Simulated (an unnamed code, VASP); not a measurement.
Os: VASP beside the unnamed code

The input INCAR:

```
ALGO = Normal ; EDIFF = 1E-6
ENCUT = 500 ; GGA_COMPAT = F
ISIF = 2 ; ISMEAR = -1
LASPH = T ; LCHARG = F
LREAL = F ; LWAVE = F
NBANDS = 23 ; NELM = 120
PREC = Accurate ; SIGMA = 0.1
```

KPOINTS

```
k-points
0
Gamma
  13 13 8
```

POSCAR

```
Os
1.0
    2.7175247593      0.0000000000      0.0000000000
   -1.3587623796      2.3534454770      0.0000000000
    0.0000000000      0.0000000000      4.2844606214
Os
2
Direct
    0.3333333333      0.6666666667      0.2500000000
    0.6666666667      0.3333333333      0.7500000000
```

Input for the unnamed code:

```yaml
crystal:
  lattice:
    - [2.7175247593, 0.0, 0.0]
    - [-1.3587623796, 2.353445477, 0.0]
    - [0.0, 0.0, 4.2844606214]
  atoms:
    - { symbol: Os, position: [0.3333333333, 0.6666666667, 0.25] }
    - { symbol: Os, position: [0.6666666667, 0.3333333333, 0.75] }
hamiltonian:
  xc: lda
  pseudopotentials:
    kind: paw
    paw:
      Os: "pseudopotentials/Os.paw"
basis:
  ecutwfc: 800
  fft_grid_basis: typed
kpoints:
  mp_grid: { grid: [13, 13, 8], shift: [0, 0, 0] }
magnetization:
  spin_polarized: false
scf:
  occupations: { method: fermi_dirac, width: 0.1 }
  lower_state_search: "off"
output:
  stress: true
```

Alike in both runs: task single point; functional LDA; k mesh 13 × 13 × 8; occupations fermi-dirac, width 0.1 eV; no spin polarisation.

```csv
,VASP,unnamed code
version,VASP 6.6.1,unnamed code
potentials or method,"VASP PAW LDA potentials, release 64 (Os_sv_GW), cutoff 500 eV","plane waves (800 eV) with PAW, scalar-relativistic"
valence electrons in the cell,32,32
```

|  | VASP | unnamed code | unnamed code less VASP |
| --- | --- | --- | --- |
| pressure (GPa) | -0.6 | 0.1 | +0.69 |
| traceless stress, the component that is largest in VASP (GPa) | -0.34 | -0.50 | -0.161 |

LDA's correlation is that of Perdew and Zunger in VASP and of Perdew and Wang (1992) in the unnamed code.

Neither program's run includes spin-orbit coupling.

Run times:

|  | VASP | unnamed code |
| --- | --- | --- |
| wall time | not given | 2.5 s |
| run on | 1 core | 2 threads |
| processor | Intel Xeon Platinum 8375C (Ice Lake) | Arm Neoverse V2 |
| launch command | `mpirun -np 1 vasp_std > vasp.out` | `dft run input.yaml --threads 2 --pin off --max-ram 5120MiB --backend cpu --events-out ev --progress --plain --runs-dir out` |

Each run was timed once on a shared host, so it is rough. A run may also have computed things that aren't shown. The unnamed code was a development build.
